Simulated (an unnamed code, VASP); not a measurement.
# One calculation of PtS2, two programs

POSCAR

```
PtS2
1.0
    3.5526415781      0.0000000000      0.0000000000
   -1.7763207890      3.0766778572      0.0000000000
    0.0000000000      0.0000000000      5.0202568409
Pt S
1 2
Direct
    0.0000000000      0.0000000000      0.0000000000
    0.3333333333      0.6666666667      0.2435719039
    0.6666666667      0.3333333333      0.7564280961
```

INCAR.step1

```
PREC = Accurate
ENCUT = 520
ISMEAR = 0
SIGMA = 0.01
LREAL = F
LASPH = T
NELM = 80
NBANDS = 18
GGA = PE
ALGO = Normal
EDIFF = 1E-4
LWAVE = T
LCHARG = F
```

Contents of INCAR.step2:

```
PREC = Accurate
ENCUT = 520
EDIFF = 1E-6
ISMEAR = 0
SIGMA = 0.01
LREAL = F
LASPH = T
NELM = 80
ALGO = Normal
ISIF = 2
LWAVE = F
LCHARG = F
METAGGA = R2SCAN
LMIXTAU = T
NBANDS = 18
ISTART = 1
```

KPOINTS

```
regular mesh
0
Gamma
  12 12 6
```

Input for the unnamed code:

```yaml
crystal:
  lattice:
    - [3.5526415781, 0.0, 0.0]
    - [-1.776320789, 3.0766778572, 0.0]
    - [0.0, 0.0, 5.0202568409]
  atoms:
    - { symbol: Pt, position: [0.0, 0.0, 0.0] }
    - { symbol: S, position: [0.3333333333, 0.6666666667, 0.2435719039] }
    - { symbol: S, position: [0.6666666667, 0.3333333333, 0.7564280961] }
kpoints:
  mp_grid: { grid: [12, 12, 6] }
  band_path:
    path:
      - [0.0, 0.0, 0.0]
      - [0.5, 0.0, 0.0]
      - [0.3333333333, 0.3333333333, 0.0]
      - [0.0, 0.0, 0.5]
      - [0.5, 0.0, 0.5]
      - [0.3333333333, 0.3333333333, 0.5]
      - [0.0, 0.1666666667, 0.1666666667]
      - [0.0, 0.25, 0.3333333333]
    npoints: 1
hamiltonian:
  xc: r2scan
scf:
  occupations: { method: fixed }
  n_extra_bands: 4
output:
  forces: true
  stress: true
  eigenvalues: true
```

Change from the starting cell: uniaxial_z strain -2.0%.

Alike in both runs: task single point; functional r2SCAN; k mesh 12 × 12 × 6; no spin polarisation.

|  | VASP | unnamed code |
| --- | --- | --- |
| version | VASP 6.6.1 | unnamed code |
| potentials or method | VASP PAW PBE potentials, release 64 (Pt, S) | plane waves, PAW |
| plane-wave cutoff (eV) | 520 | 500 |
| occupations | gaussian, width 0.01 eV | fixed |
| valence electrons in the cell | 22 | 30 |

VASP gave:

```
gap on the k mesh at the Fermi level (eV) : 0.75
pressure (GPa)                            : 1.8
rms of the force components (eV/Å)        : 0.023
```

**Question.** Estimate the unnamed code's values.

**Answer.** gap on the k mesh at the Fermi level (eV): 0.76; pressure (GPa): 1.9; rms of the force components (eV/Å): 0.021.

VASP's potentials were made for PBE, not for r2SCAN. Atom by atom the forces differ by 0.003 eV/Å (rms over components). VASP's potentials hold 22 valence electrons a cell and the unnamed code's 30, so a difference there can come from the potentials and not from the codes.

Spin-orbit coupling is off throughout.

Time and hardware:

|  | unnamed code | VASP |
| --- | --- | --- |
| wall time | 9.1 s | not given |
| run on | 2 threads | 1 core |
| processor | not recorded | Intel Xeon 6975P-C (Granite Rapids) |
| launch command | `dft run input.yaml --threads 2 --pin off --max-ram 2211MiB --backend cpu --events-out ev --progress --plain --runs-dir out` | `mpirun -np 1 vasp_std > vasp.out` |

Each run was timed once on a host shared with other jobs, which can slow it. A run may also have computed things that aren't shown. The unnamed code was a development build.
